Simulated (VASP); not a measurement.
# Be2S5 (R3m) in VASP: single point with PBE

Aim: the single point of Be2S5 with PBE.

Program: VASP 6.6.1. These are calculated values, not measurements. Logs are shortened: lines on timing, memory, paths and dates and some standing lists are left out, and cuts for length are marked.

**1. The cell of the first run**

It takes space group R3m (No. 160, trigonal). The conventional cell has a = 4.208 Å, b = 4.208 Å, c = 22.757 Å, α = 90.00°, β = 90.00°, γ = 120.00°. Within 2.7 Å of Be (site symmetry 3m) lie 7 S at 2.07 to 2.51 Å. Within 2.7 Å of Be (site symmetry 3m) lie 4 S at 2.03 to 2.48 Å. S (site symmetry 3m) has 4 S at 2.12 to 2.44 Å within 2.8 Å. Within 3.3 Å of S (site symmetry 3m) lie 3 S at 2.43 Å and 6 Be at 2.49 to 3.23 Å. Within 2.8 Å of S (site symmetry 3m) lie 1 S at 2.12 Å and 3 Be at 2.48 Å. S (site symmetry 3m) has 1 Be at 2.07 Å and 3 S at 2.44 Å within 2.7 Å. S (site symmetry 3m) has 4 Be at 2.03 to 2.51 Å and 3 S at 2.43 Å within 2.7 Å.

The cell was generated, and may not be a known phase.

**2. Single point, PBE**

File INCAR:

```
SYSTEM = Be2S5
PREC = Accurate ; ENCUT = 600
EDIFF = 1E-6 ; ISMEAR = 0
SIGMA = 0.2 ; LREAL = .FALSE.
LASPH = .TRUE. ; NELM = 120
ALGO = Normal ; ISIF = 2
LWAVE = .FALSE. ; LCHARG = .TRUE.
GGA = PE ; LELF = .TRUE.
LVHAR = .TRUE. ; NBANDS = 26
GGA_COMPAT = .FALSE.
```

File KPOINTS:

```
regular mesh
0
G
  4 4 4
  0 0 0
```

File POSCAR:

```
Be2S5
1.0
    2.1041880961      1.2148535637      7.5856854015
   -2.1041880961      1.2148535637      7.5856854015
    0.0000000000     -2.4297071274      7.5856854015
Be S
2 5
Direct
    1.0130047227      1.0130047227      1.0130047227
    0.4634622124      0.4634622124      0.4634622124
    0.2460673235      0.2460673235      0.2460673235
    0.7035851670      0.7035851670      0.7035851670
    0.1528276769      0.1528276769      0.1528276769
    0.9218843589      0.9218843589      0.9218843589
    0.3741695386      0.3741695386      0.3741695386
```

Potentials or basis: VASP PAW PBE potentials, release 64 (Be, S).

Started as:

```console
> cat potpaw_PBE.64/Be/POTCAR potpaw_PBE.64/S/POTCAR > POTCAR
> mpirun -np 1 vasp_std > vasp.out
```

OUTCAR:

```text
SYSTEM = Be2S5
   PREC = Accurate
   ENCUT = 600
   EDIFF = 1E-6
   ISMEAR = 0
   LREAL = .FALSE.
   LASPH = .TRUE.
   NELM = 120
   ISIF = 2
   GGA = PE

 ion  position               nearest neighbor table
   1  0.013  0.013  0.013-   6 2.07   4 2.49   4 2.49   4 2.49   7 2.51   7 2.51   7 2.51
   2  0.463  0.463  0.463-   7 2.03   5 2.48   5 2.48   5 2.48
   3  0.246  0.246  0.246-   5 2.12   6 2.44   6 2.44   6 2.44
   4  0.704  0.704  0.704-   7 2.43   7 2.43   7 2.43   1 2.49   1 2.49   1 2.49
   5  0.153  0.153  0.153-   3 2.12   2 2.48   2 2.48   2 2.48
   6  0.922  0.922  0.922-   1 2.07   3 2.44   3 2.44   3 2.44
   7  0.374  0.374  0.374-   2 2.03   4 2.43   4 2.43   4 2.43   1 2.51   1 2.51   1 2.51

  LATTYP: Found a trigonal (rhomboedric) cell.
 ALAT       =     7.9653060039
 COS(alpha) =     0.8604293231

  Lattice vectors:

 A1 = (   2.1041880961,   1.2148535637,   7.5856854015)
 A2 = (  -2.1041880961,   1.2148535637,   7.5856854015)
 A3 = (   0.0000000000,  -2.4297071274,   7.5856854015)

Analysis of symmetry for initial positions (statically):
=====================================================================
 Subroutine PRICEL returns:
 Original cell was already a primitive cell.

 Routine SETGRP: Setting up the symmetry group for a
 trigonal (rhombohedral) supercell.

 Subroutine GETGRP returns: Found  6 space group operations
 (whereof  6 operations were pure point group operations)
 out of a pool of 12 trial point group operations.

The static configuration has the point symmetry C_3v.

Analysis of symmetry for dynamics (positions and initial velocities):
=====================================================================
 Subroutine PRICEL returns:
 Original cell was already a primitive cell.

 Routine SETGRP: Setting up the symmetry group for a
 trigonal (rhombohedral) supercell.

 Subroutine GETGRP returns: Found  6 space group operations
 (whereof  6 operations were pure point group operations)
 out of a pool of 12 trial point group operations.

The dynamic configuration has the point symmetry C_3v.

 Subroutine INISYM returns: Found  6 space group operations
 (whereof  6 operations are pure point group operations),
 and found     1 'primitive' translations

----------------------------------------------------------------------------------------

                                     Primitive cell

  volume of cell :     116.3468

  direct lattice vectors                    reciprocal lattice vectors
     2.104188096  1.214853564  7.585685402     0.237621342  0.137190746  0.043942415
    -2.104188096  1.214853564  7.585685402    -0.237621342  0.137190746  0.043942415
     0.000000000 -2.429707127  7.585685402     0.000000000 -0.274381492  0.043942415

  length of vectors
     7.965306004  7.965306004  7.965306004     0.277877921  0.277877921  0.277877921

  position of ions in fractional coordinates (direct lattice)
     0.013004723  0.013004723  0.013004723
     0.463462212  0.463462212  0.463462212
     0.246067324  0.246067324  0.246067324
     0.703585167  0.703585167  0.703585167
     0.152827677  0.152827677  0.152827677
     0.921884359  0.921884359  0.921884359
     0.374169539  0.374169539  0.374169539

  ion indices of the primitive-cell ions
   primitive index   ion index
                 1           1
                 2           2
                 3           3
                 4           4
                 5           5
                 6           6
                 7           7

----------------------------------------------------------------------------------------

 KPOINTS: regular mesh

Automatic generation of k-mesh.
 Grid dimensions read from file:
 generate k-points for:    4    4    4

 Generating k-lattice:

  Cartesian coordinates                     Fractional coordinates (reciprocal lattice)
     0.059405336  0.034297686  0.010985604     0.250000000 -0.000000000  0.000000000
    -0.059405336  0.034297686  0.010985604    -0.000000000  0.250000000  0.000000000
     0.000000000 -0.068595373  0.010985604     0.000000000  0.000000000  0.250000000

  Length of vectors
     0.069469480  0.069469480  0.069469480

  Shift w.r.t. Gamma in fractional coordinates (k-lattice)
     0.000000000  0.000000000  0.000000000

 Subroutine IBZKPT returns following result:
 ===========================================

 Found     13 irreducible k-points:

 Following reciprocal coordinates:
            Coordinates               Weight
  0.000000  0.000000  0.000000      1.000000
  0.250000  0.000000 -0.000000      6.000000
  0.500000  0.000000 -0.000000      3.000000
  0.250000  0.250000 -0.000000      6.000000
  0.500000  0.250000 -0.000000     12.000000
 -0.250000  0.250000  0.000000      6.000000
  0.500000  0.500000 -0.000000      3.000000
  0.250000  0.250000  0.250000      2.000000
  0.500000  0.250000  0.250000      6.000000
 -0.250000  0.250000  0.250000      6.000000
  0.500000  0.500000  0.250000      6.000000
 -0.250000  0.500000  0.250000      6.000000
  0.500000  0.500000  0.500000      1.000000
   k-points           NKPTS =     13   k-points in BZ     NKDIM =     13   number of bands    NBANDS=     26
   number of dos      NEDOS =    301   number of ions     NIONS =      7
   total plane-waves  NPLWV = 262144
   dimension x,y,z NGX =    64 NGY =   64 NGZ =   64
   dimension x,y,z NGXF=   128 NGYF=  128 NGZF=  128
   ions per type =               2   5
   NGX,Y,Z   is equivalent  to a cutoff of  13.36, 13.36, 13.36 a.u.
   NGXF,Y,Z  is equivalent  to a cutoff of  26.72, 26.72, 26.72 a.u.
 SYSTEM =  Be2S5
   PREC   = accura    normal or accurate (medium, high low for compatibility)
   ISTART =      0    job   : 0-new  1-cont  2-samecut
   ICHARG =      2    charge: 1-file 2-atom 10-const
   ISPIN  =      1    spin polarized calculation?
   LNONCOLLINEAR =      F non collinear calculations
   LSORBIT =      F    spin-orbit coupling
   LASPH  =      T    aspherical Exc in radial PAW
   ENCUT  =  600.0 eV  44.10 Ry    6.64 a.u.  15.91 15.91 15.91*2*pi/ulx,y,z
   NELM   =    120;   NELMIN=  2; NELMDL= -5     # of ELM steps
   EDIFF  = 0.1E-05   stopping-criterion for ELM
   LREAL  =      F    real-space projection
   EDIFFG = 0.1E-04   stopping-criterion for IOM
   NSW    =      0    number of steps for IOM
   IBRION =     -1    ionic relax: 0-MD 1-quasi-New 2-CG
   NFREE  =      0    steps in history (QN), initial steepest desc. (CG)
   ISIF   =      2    stress and relaxation
   ISYM   =      2    0-nonsym 1-usesym 2-fastsym
   POTIM  = 0.5000    time-step for ionic-motion
   TEBEG  =    0.0;   TEEND  =   0.0 temperature during run
   PSTRESS=    0.0 pullay stress
   NELECT =      34.0000    total number of electrons
   NUPDOWN=      -1.0000    fix difference up-down
   EMIN   =  10.00;   EMAX   =-10.00  energy-range for DOS
   EFERMI =   0.00;   METHOD = LEGACY
   ISMEAR =     0;   SIGMA  =   0.20  broadening in eV -4-tet -1-fermi 0-gaus
   EFERMI_NEDOS =   21; number of points for ismear=-14 and -15
   IALGO  =     38    algorithm
   IMIX   =      4    mixing-type and parameters
     AMIX     =   0.40;   BMIX     =  1.00
     AMIX_MAG =   1.60;   BMIX_MAG =  1.00
  volume/ion in A,a.u.               =      16.62       112.16
  Fermi-wavevector in a.u.,A,eV,Ry     =   1.086383  2.052966 16.057976  1.180228
  Thomas-Fermi vector in A             =   2.222518
   LORBIT       =      0    0 simple, 1 ext, 2 COOP (PROOUT), +10 PAW based schemes
   GGA     = PE    functional components
   LHFCALC =     F    Hartree Fock is set to
   AEXX    =    0.0000 exact exchange contribution
   IVDW    =     0    specifies the selected vdW correction
   LEPSILON=     F    determine dielectric tensor
   LRPA    =     F    only Hartree local field effects (RPA)
 non-spin polarized calculation
 Gauss-broadening in eV      SIGMA  =   0.20
  energy-cutoff  :      600.00
  volume of cell :      116.35
 maximum number of plane-waves:      3924
   NGX = 31   NGY = 31   NGZ = 31

 number of electron      34.0000000 magnetization

 Free energy of the ion-electron system (eV)
  ---------------------------------------------------
  ext. energy  EPLUGINS =         0.00000000
  ---------------------------------------------------
  free energy    TOTEN  =       -26.20528636 eV

  energy without entropy =      -26.16369029  energy(sigma->0) =      -26.18448833

 E-fermi :   5.8241     XC(G=0):  -9.8209

 val. band max:        5.7507442349   @ k =   0.2500   0.2500  -0.0000
 cond. band min:       5.8709732800   @ k =   0.2500   0.0000  -0.0000
 fundamental gap:      0.1202290450
 Fermi energy:         5.8241251844

 k-point     1 :       0.0000    0.0000    0.0000
  band No.  band energies     occupation
      1     -11.0504      2.00000
      2      -9.9852      2.00000
      3      -8.0152      2.00000
      4      -4.4677      2.00000
      5      -3.9659      2.00000
      6      -0.3583      2.00000
[... 18 lines left out ...]
     25      11.4151      0.00000
     26      12.3423      0.00000

 k-point     2 :       0.2500    0.0000   -0.0000
  band No.  band energies     occupation
      1     -10.6853      2.00000
      2      -9.5758      2.00000
      3      -7.8730      2.00000
      4      -5.6385      2.00000
      5      -5.3362      2.00000
      6      -0.8153      2.00000
[... 18 lines left out ...]
     25      11.4140      0.00000
     26      11.5686      0.00000

 k-point     3 :       0.5000    0.0000   -0.0000
  band No.  band energies     occupation
      1     -10.1945      2.00000
      2      -8.8253      2.00000
      3      -7.8143      2.00000
      4      -7.0556      2.00000
      5      -6.3142      2.00000
      6      -1.0812      2.00000
[... 18 lines left out ...]
     25      11.1520      0.00000
     26      11.3430      0.00000

 k-point     4 :       0.2500    0.2500   -0.0000
  band No.  band energies     occupation
      1     -10.6699      2.00000
      2      -9.6188      2.00000
      3      -7.8283      2.00000
      4      -5.6962      2.00000
      5      -5.2725      2.00000
      6      -0.9654      2.00000
[... 18 lines left out ...]
     25      11.3577      0.00000
     26      12.0674      0.00000

 k-point     5 :       0.5000    0.2500   -0.0000
  band No.  band energies     occupation
      1     -10.1959      2.00000
      2      -8.8792      2.00000
      3      -7.7514      2.00000
      4      -6.9851      2.00000
      5      -6.3115      2.00000
      6      -1.8168      2.00000
[... 18 lines left out ...]
     25      11.0604      0.00000
     26      11.6518      0.00000

 k-point     6 :      -0.2500    0.2500    0.0000
  band No.  band energies     occupation
      1     -10.2113      2.00000
      2      -8.8251      2.00000
      3      -7.7694      2.00000
      4      -6.9960      2.00000
      5      -6.3523      2.00000
      6      -1.8536      2.00000
[... 108 lines left out ...]
 k-point    10 :      -0.2500    0.2500    0.2500
  band No.  band energies     occupation
      1     -10.1859      2.00000
      2      -8.8413      2.00000
      3      -7.8562      2.00000
      4      -7.0046      2.00000
      5      -6.2931      2.00000
      6      -1.1604      2.00000
[... 18 lines left out ...]
     25      11.1902      0.00000
     26      11.3253      0.00000

 k-point    11 :       0.5000    0.5000    0.2500
  band No.  band energies     occupation
      1     -10.6076      2.00000
      2      -9.7655      2.00000
      3      -7.7031      2.00000
      4      -5.6688      2.00000
      5      -5.2659      2.00000
      6      -1.4141      2.00000
[... 18 lines left out ...]
     25      11.3442      0.00000
     26      11.3485      0.00000

 k-point    12 :      -0.2500    0.5000    0.2500
  band No.  band energies     occupation
      1     -10.1797      2.00000
      2      -8.9314      2.00000
      3      -7.7359      2.00000
      4      -6.9756      2.00000
      5      -6.2684      2.00000
      6      -1.8204      2.00000
[... 18 lines left out ...]
     25      11.3061      0.00000
     26      11.9352      0.00000

 k-point    13 :       0.5000    0.5000    0.5000
  band No.  band energies     occupation
      1     -10.9286      2.00000
      2     -10.2500      2.00000
      3      -7.7474      2.00000
      4      -4.6045      2.00000
      5      -3.8663      2.00000
      6      -1.4409      2.00000
[... 18 lines left out ...]
     25      11.8156      0.00000
     26      12.2264      0.00000

------------------------ aborting loop because EDIFF is reached ----------------------------------------

  FORCE on cell =-STRESS in cart. coord.  units (eV):
  Direction    XX          YY          ZZ          XY          YZ          ZX
  --------------------------------------------------------------------------------------
  -------------------------------------------------------------------------------------
  Total        0.1006748      0.1006748     -0.1572556      0.0000000      0.0000000      0.0000000
  in kB        1.3863621      1.3863621     -2.1655195      0.0000000      0.0000000      0.0000000
  external PRESSURE =       0.2024016 kB  Pullay stress =       0.0000000 kB

 VOLUME and BASIS-vectors are now :
 -----------------------------------------------------------------------------
  energy-cutoff  :      600.00
  volume of cell :      116.35
      direct lattice vectors                 reciprocal lattice vectors
     2.104188096  1.214853564  7.585685402     0.237621342  0.137190746  0.043942415
    -2.104188096  1.214853564  7.585685402    -0.237621342  0.137190746  0.043942415
     0.000000000 -2.429707127  7.585685402     0.000000000 -0.274381492  0.043942415

 POSITION                                       TOTAL-FORCE (eV/Angst)
 -----------------------------------------------------------------------------------
      0.00000      0.00000      0.29595         0.000000     -0.000000      0.013273
      0.00000      0.00000     10.54704         0.000000      0.000000      0.010823
      0.00000      0.00000      5.59977         0.000000      0.000000     -0.068631
      0.00000      0.00000     16.01153         0.000000     -0.000000      0.003959
      0.00000      0.00000      3.47791         0.000000     -0.000000      0.096511
      0.00000      0.00000     20.97937         0.000000     -0.000000     -0.055499
      0.00000      0.00000      8.51500         0.000000     -0.000000     -0.000436
 -----------------------------------------------------------------------------------
    total drift:                               -0.000000     -0.000000     -0.000355

  FREE ENERGIE OF THE ION-ELECTRON SYSTEM (eV)
  ---------------------------------------------------
  free  energy   TOTEN  =       -26.2052863587 eV

  energy  without entropy=      -26.1636902947  energy(sigma->0) =      -26.18448833
```

Run time: 5.2 min. Hardware: 1 thread of Intel Xeon 8481C, shared host; peak memory 0.54 GiB.

Results:

```yaml
Free_energy: -26.2053 eV
Pressure: 0.0 GPa
Largest_force: 0.097 eV/Å
Band_gap_on_the_k_mesh: zero (bands 17 and 18 overlap by 1.50 eV)
```

Forces in eV/Å, atoms in the order of the input:
```
Be   0.000  0.000  0.013
Be   0.000  0.000  0.011
S    0.000  0.000 -0.069
S    0.000  0.000  0.004
S    0.000  0.000  0.097
S    0.000  0.000 -0.055
S    0.000  0.000  0.000
```

Levels at points of the mesh, in eV from the Fermi level:
| k point | band 13 | band 14 | band 15 | band 16 | band 17 | band 18 | band 19 | band 20 | band 21 | band 22 |
| --- | --- | --- | --- | --- | --- | --- | --- | --- | --- | --- |
| (0.00, 0.00, 0.00) | -3.60 | -2.94 | -1.93 | -1.93 | -0.68 | -0.42 | -0.42 | 0.18 | 1.72 | 2.76 |
| (0.50, 0.00, 0.00) | -3.53 | -2.99 | -1.75 | 0.69 | 0.94 | 1.41 | 1.60 | 1.95 | 2.14 | 3.79 |
| (0.50, 0.50, 0.00) | -3.62 | -2.74 | -2.06 | 0.75 | 1.09 | 1.32 | 1.82 | 1.95 | 2.03 | 4.01 |
| (0.50, 0.50, 0.50) | -3.33 | -3.33 | -2.41 | -2.41 | -0.72 | -0.24 | -0.24 | 0.41 | 1.74 | 2.74 |

Caveat: the k points lie up to 0.44 Å⁻¹ apart, too coarse for converged energies and pressures of a metal.

The gap in the log of VASP goes by the Fermi energy; the results here count the filled bands.